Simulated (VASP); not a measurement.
**Ta: single point with PBE**

Ta:

```xyz
1
Lattice="-1.6318 1.6318 1.6318 1.6318 -1.6318 1.6318 1.6318 1.6318 -1.6318" Properties=species:S:1:pos:R:3 pbc="T T T"
Ta    0.0000    0.0000    0.0000
```

```json
{
  "Program": "VASP 6.6.1",
  "Task": "single point",
  "Functional": "PBE",
  "Potentials or basis": "VASP PAW PBE potentials, release 64 (Ta_pv)",
  "Cutoff": "400 eV",
  "k mesh": "14 × 14 × 14",
  "Occupations": "fermi-dirac, width 0.0348 eV",
  "Spin": "no spin polarisation",
  "Dipole correction": "no",
  "k mesh for the DOS": "21 × 21 × 21",
  "Occupations for the DOS": "tetrahedron",
  "Further INCAR settings": "ALGO = Normal; EDIFF = 1e-06"
}
```

```yaml
Valence_electrons_inside_the_program's_atomic_spheres: Ta 9.01
```

Levels at points of the mesh, in eV from the Fermi level:
```tsv
k point	band 3	band 4	band 5	band 6	band 7	band 8
(0.00, 0.00, 0.00)	-32.92	-8.03	0.75	0.75	0.75	4.15
```

Wall time 18 s on 1 thread of Intel Xeon 8481C (shared host), peak memory 0.16 GiB.

Caveat: spin-orbit coupling is left out, which moves the levels of the heavy elements.
